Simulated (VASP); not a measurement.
# ScBiTe3 (P4/mmm) in VASP: single point with PBE

Aim: the single point of ScBiTe3 with PBE.

Everything below comes from runs of VASP 6.6.1. Logs are shortened: lines on timing, memory, paths and dates and some standing lists are left out, and cuts for length are marked.

### Step 1. The cell of the first run

The structure is tetragonal, space group P4/mmm (No. 123). Conventional cell: a = 6.077 Å, b = 6.077 Å, c = 5.526 Å, α = 90.00°, β = 90.00°, γ = 90.00°. Within 3.6 Å of Sc (site symmetry 4/mmm) lie 6 Te at 2.76 to 3.04 Å. Bi (site symmetry 4/mmm) has 4 Te at 3.04 Å within 4.0 Å. Te (site symmetry mmm) has 2 Sc at 3.04 Å and 2 Bi at 3.04 Å and 8 Te at 4.11 to 4.30 Å within 4.3 Å. Te (site symmetry 4/mmm) has 2 Sc at 2.76 Å within 3.6 Å.

The cell was generated, and may not be a known phase.

### Step 2. Single point, PBE, collinear spin

File INCAR:

```
  ALGO = Normal
  EDIFF = 1E-7
  ENCUT = 520
  GGA = PE
  ISIF = 2
  ISMEAR = 0
  ISPIN = 2
  LASPH = T
  LCHARG = T
  LELF = T
  LMAXMIX = 4
  LORBIT = 11
  LREAL = F
  LVHAR = T
  LWAVE = F
  MAGMOM = 1 0 0 0 0
  NBANDS = 34
  NELM = 150
  PREC = Accurate
  SIGMA = 0.1
```

File KPOINTS:

```
k-points
0
Gamma
  4 4 4
```

File POSCAR:

```
ScBiTe3
1.0
    6.0769414318      0.0000000000      0.0000000000
    0.0000000000      6.0769414318      0.0000000000
    0.0000000000      0.0000000000      5.5259797817
Sc Bi Te
1 1 3
Direct
    0.5000000000      0.5000000000      0.0000000000
    0.0000000000      0.0000000000      0.0000000000
    0.0000000000      0.5000000000      0.0000000000
    0.5000000000      0.0000000000      0.0000000000
    0.5000000000      0.5000000000      0.5000000000
```

Potentials or basis: VASP PAW PBE potentials, release 64 (Sc_sv, Bi_d, Te).

Command:

```sh
$ cat potpaw_PBE.64/Sc_sv/POTCAR potpaw_PBE.64/Bi_d/POTCAR potpaw_PBE.64/Te/POTCAR > POTCAR
$ mpirun -np 1 vasp_std > vasp.out
```

OUTCAR:

```text
EDIFF = 1E-7
   ENCUT = 520
   GGA = PE
   ISIF = 2
   ISMEAR = 0
   ISPIN = 2
   LASPH = T
   LORBIT = 11
   LREAL = F
   NELM = 150
   PREC = Accurate

 ion  position               nearest neighbor table
   1  0.500  0.500  0.000-   5 2.76   5 2.76   3 3.04   4 3.04   4 3.04   3 3.04
   2  0.000  0.000  0.000-   3 3.04   4 3.04   3 3.04   4 3.04
   3  0.000  0.500  0.000-   1 3.04   2 3.04   2 3.04   1 3.04
   4  0.500  0.000  0.000-   1 3.04   2 3.04   1 3.04   2 3.04
   5  0.500  0.500  0.500-   1 2.76   1 2.76

  LATTYP: Found a simple tetragonal cell.
 ALAT       =     6.0769414318
 C/A-ratio  =     0.9093356985

  Lattice vectors:

 A1 = (   6.0769414318,   0.0000000000,   0.0000000000)
 A2 = (   0.0000000000,   6.0769414318,   0.0000000000)
 A3 = (   0.0000000000,   0.0000000000,   5.5259797817)

Analysis of symmetry for initial positions (statically):
=====================================================================
 Subroutine PRICEL returns:
 Original cell was already a primitive cell.

 Routine SETGRP: Setting up the symmetry group for a
 simple tetragonal supercell.

 Subroutine GETGRP returns: Found 16 space group operations
 (whereof 16 operations were pure point group operations)
 out of a pool of 16 trial point group operations.

The static configuration has the point symmetry D_4h.

Analysis of symmetry for dynamics (positions and initial velocities):
=====================================================================
 Subroutine PRICEL returns:
 Original cell was already a primitive cell.

 Routine SETGRP: Setting up the symmetry group for a
 simple tetragonal supercell.

 Subroutine GETGRP returns: Found 16 space group operations
 (whereof 16 operations were pure point group operations)
 out of a pool of 16 trial point group operations.

The dynamic configuration has the point symmetry D_4h.

Analysis of structural, dynamic, and magnetic symmetry:
=====================================================================
 Subroutine PRICEL returns:
 Original cell was already a primitive cell.

 Routine SETGRP: Setting up the symmetry group for a
 simple tetragonal supercell.

 Subroutine GETGRP returns: Found 16 space group operations
 (whereof 16 operations were pure point group operations)
 out of a pool of 16 trial point group operations.

The overall configuration has the point symmetry D_4h.

 Subroutine INISYM returns: Found 16 space group operations
 (whereof 16 operations are pure point group operations),
 and found     1 'primitive' translations

----------------------------------------------------------------------------------------

                                     Primitive cell

  volume of cell :     204.0701

  direct lattice vectors                    reciprocal lattice vectors
     6.076941432  0.000000000  0.000000000     0.164556465  0.000000000  0.000000000
     0.000000000  6.076941432  0.000000000     0.000000000  0.164556465  0.000000000
     0.000000000  0.000000000  5.525979782     0.000000000  0.000000000  0.180963384

  length of vectors
     6.076941432  6.076941432  5.525979782     0.164556465  0.164556465  0.180963384

  position of ions in fractional coordinates (direct lattice)
     0.500000000  0.500000000  0.000000000
     0.000000000  0.000000000  0.000000000
     0.000000000  0.500000000  0.000000000
     0.500000000  0.000000000  0.000000000
     0.500000000  0.500000000  0.500000000

  ion indices of the primitive-cell ions
   primitive index   ion index
                 1           1
                 2           2
                 3           3
                 4           4
                 5           5

----------------------------------------------------------------------------------------

 KPOINTS: k-points

Automatic generation of k-mesh.
 Grid dimensions read from file:
 generate k-points for:    4    4    4

 Generating k-lattice:

  Cartesian coordinates                     Fractional coordinates (reciprocal lattice)
     0.041139116  0.000000000  0.000000000     0.250000000  0.000000000  0.000000000
     0.000000000  0.041139116  0.000000000     0.000000000  0.250000000  0.000000000
     0.000000000  0.000000000  0.045240846     0.000000000  0.000000000  0.250000000

  Length of vectors
     0.041139116  0.041139116  0.045240846

  Shift w.r.t. Gamma in fractional coordinates (k-lattice)
     0.000000000  0.000000000  0.000000000

 Subroutine IBZKPT returns following result:
 ===========================================

 Found     18 irreducible k-points:

 Following reciprocal coordinates:
            Coordinates               Weight
  0.000000  0.000000  0.000000      1.000000
  0.250000  0.000000  0.000000      4.000000
  0.500000  0.000000  0.000000      2.000000
  0.250000  0.250000  0.000000      4.000000
  0.500000  0.250000  0.000000      4.000000
  0.500000  0.500000  0.000000      1.000000
[... 10 lines left out ...]
  0.500000  0.250000  0.500000      4.000000
  0.500000  0.500000  0.500000      1.000000
   k-points           NKPTS =     18   k-points in BZ     NKDIM =     18   number of bands    NBANDS=     34
   number of dos      NEDOS =    301   number of ions     NIONS =      5
   total plane-waves  NPLWV =  96768
   dimension x,y,z NGX =    48 NGY =   48 NGZ =   42
   dimension x,y,z NGXF=    96 NGYF=   96 NGZF=   84
   ions per type =               1   1   3
   NGX,Y,Z   is equivalent  to a cutoff of  13.13, 13.13, 12.64 a.u.
   NGXF,Y,Z  is equivalent  to a cutoff of  26.26, 26.26, 25.27 a.u.
 SYSTEM =  unknown system
   PREC   = accura    normal or accurate (medium, high low for compatibility)
   ISTART =      0    job   : 0-new  1-cont  2-samecut
   ICHARG =      2    charge: 1-file 2-atom 10-const
   ISPIN  =      2    spin polarized calculation?
   LNONCOLLINEAR =      F non collinear calculations
   LSORBIT =      F    spin-orbit coupling
   LASPH  =      T    aspherical Exc in radial PAW
   ENCUT  =  520.0 eV  38.22 Ry    6.18 a.u.  11.30 11.30 10.27*2*pi/ulx,y,z
   NELM   =    150;   NELMIN=  2; NELMDL= -5     # of ELM steps
   EDIFF  = 0.1E-06   stopping-criterion for ELM
   LREAL  =      F    real-space projection
   EDIFFG = 0.1E-05   stopping-criterion for IOM
   NSW    =      0    number of steps for IOM
   IBRION =     -1    ionic relax: 0-MD 1-quasi-New 2-CG
   NFREE  =      0    steps in history (QN), initial steepest desc. (CG)
   ISIF   =      2    stress and relaxation
   ISYM   =      2    0-nonsym 1-usesym 2-fastsym
   POTIM  = 0.5000    time-step for ionic-motion
   TEBEG  =    0.0;   TEEND  =   0.0 temperature during run
   PSTRESS=    0.0 pullay stress
   NELECT =      44.0000    total number of electrons
   NUPDOWN=      -1.0000    fix difference up-down
   EMIN   =  10.00;   EMAX   =-10.00  energy-range for DOS
   EFERMI =   0.00;   METHOD = LEGACY
   ISMEAR =     0;   SIGMA  =   0.10  broadening in eV -4-tet -1-fermi 0-gaus
   EFERMI_NEDOS =   21; number of points for ismear=-14 and -15
   IALGO  =     38    algorithm
   IMIX   =      4    mixing-type and parameters
     AMIX     =   0.40;   BMIX     =  1.00
     AMIX_MAG =   1.60;   BMIX_MAG =  1.00
  volume/ion in A,a.u.               =      40.81       275.43
  Fermi-wavevector in a.u.,A,eV,Ry     =   0.981671  1.855089 13.111632  0.963678
  Thomas-Fermi vector in A             =   2.112695
   LORBIT       =     11    0 simple, 1 ext, 2 COOP (PROOUT), +10 PAW based schemes
   GGA     = PE    functional components
   LHFCALC =     F    Hartree Fock is set to
   AEXX    =    0.0000 exact exchange contribution
   IVDW    =     0    specifies the selected vdW correction
   LEPSILON=     F    determine dielectric tensor
   LRPA    =     F    only Hartree local field effects (RPA)
 spin polarized calculation
 Gauss-broadening in eV      SIGMA  =   0.10
  energy-cutoff  :      520.00
  volume of cell :      204.07
 maximum number of plane-waves:      5530
 NGX is ok and might be reduce to    48

 number of electron      44.0000010 magnetization       0.0006179

 number of electron      44.0000010 magnetization      -0.0000646

 Free energy of the ion-electron system (eV)
  ---------------------------------------------------
  ext. energy  EPLUGINS =         0.00000000
  ---------------------------------------------------
  free energy    TOTEN  =       -21.10263325 eV

  energy without entropy =      -21.08315564  energy(sigma->0) =      -21.09289445

 E-fermi :   3.1914     XC(G=0):  -7.9900

 val. band max:        3.1403572580   @ k =   0.5000   0.5000   0.2500
 cond. band min:       3.1949337182   @ k =   0.5000   0.2500   0.0000
 fundamental gap:      0.0545764602
 Fermi energy:         3.1914486048

 spin component 1

 k-point     1 :       0.0000    0.0000    0.0000
  band No.  band energies     occupation
      1     -46.9200      1.00000
      2     -25.5942      1.00000
      3     -25.5942      1.00000
      4     -25.4283      1.00000
      5     -20.1462      1.00000
      6     -20.1143      1.00000
[... 655 lines left out ...]
     33       8.3526      0.00000
     34       9.6202      0.00000
 Fermi energy:         3.1914486048

 spin component 2

 k-point     1 :       0.0000    0.0000    0.0000
  band No.  band energies     occupation
      1     -46.9200      1.00000
      2     -25.5942      1.00000
      3     -25.5942      1.00000
      4     -25.4283      1.00000
      5     -20.1462      1.00000
      6     -20.1143      1.00000
[... 655 lines left out ...]
     33       8.3526      0.00000
     34       9.6202      0.00000

------------------------ aborting loop because EDIFF is reached ----------------------------------------

  FORCE on cell =-STRESS in cart. coord.  units (eV):
  Direction    XX          YY          ZZ          XY          YZ          ZX
  --------------------------------------------------------------------------------------
  -------------------------------------------------------------------------------------
  Total       -0.1533418     -0.1533418     -0.2333958      0.0000000      0.0000000      0.0000000
  in kB       -1.2039041     -1.2039041     -1.8324167      0.0000000      0.0000000      0.0000000
  external PRESSURE =      -1.4134083 kB  Pullay stress =       0.0000000 kB

 VOLUME and BASIS-vectors are now :
 -----------------------------------------------------------------------------
  energy-cutoff  :      520.00
  volume of cell :      204.07
      direct lattice vectors                 reciprocal lattice vectors
     6.076941432  0.000000000  0.000000000     0.164556465  0.000000000  0.000000000
     0.000000000  6.076941432  0.000000000     0.000000000  0.164556465  0.000000000
     0.000000000  0.000000000  5.525979782     0.000000000  0.000000000  0.180963384

 POSITION                                       TOTAL-FORCE (eV/Angst)
 -----------------------------------------------------------------------------------
      3.03847      3.03847      0.00000         0.000000      0.000000      0.000000
      0.00000      0.00000      0.00000         0.000000      0.000000      0.000000
      0.00000      3.03847      0.00000         0.000000      0.000000      0.000000
      3.03847      0.00000      0.00000         0.000000      0.000000      0.000000
      3.03847      3.03847      2.76299         0.000000      0.000000      0.000000
 -----------------------------------------------------------------------------------
    total drift:                                0.000000      0.000000      0.000000

  FREE ENERGIE OF THE ION-ELECTRON SYSTEM (eV)
  ---------------------------------------------------
  free  energy   TOTEN  =       -21.1026332516 eV

  energy  without entropy=      -21.0831556441  energy(sigma->0) =      -21.09289445

 total charge

# of ion       s       p       d       tot
------------------------------------------
    1        2.176   6.121   0.998   9.294
    2        1.588   1.146   9.936  12.669
    3        1.370   1.995   0.019   3.384
    4        1.370   1.995   0.019   3.384
    5        1.368   2.037   0.009   3.414
--------------------------------------------------
tot          7.872  13.294  10.981  32.146

 magnetization (x)

# of ion       s       p       d       tot
------------------------------------------
    1       -0.000  -0.000  -0.000  -0.000
    2       -0.000  -0.000  -0.000  -0.000
    3       -0.000   0.000  -0.000   0.000
    4       -0.000   0.000  -0.000   0.000
    5        0.000   0.000  -0.000   0.000
--------------------------------------------------
tot         -0.000   0.000  -0.000  -0.000
```

It took 4.3 min on 1 thread of Intel Xeon Platinum 8488C (Sapphire Rapids), shared host; peak memory 0.49 GiB.

What came out:

```
Free energy                                           : -21.1026 eV
Pressure                                              : -0.1 GPa
Band gap on the k mesh                                : zero (filled and empty bands overlap)
Net moment                                            : 0.00 μB per cell
Valence electrons inside the program's atomic spheres : Sc 9.29; Bi 12.67; Te 3.38, 3.41 (each value once)
```

Caveat: spin-orbit coupling is left out, which moves the levels of the heavy elements.

The gap in the log of VASP goes by the Fermi energy; the results here count the filled bands.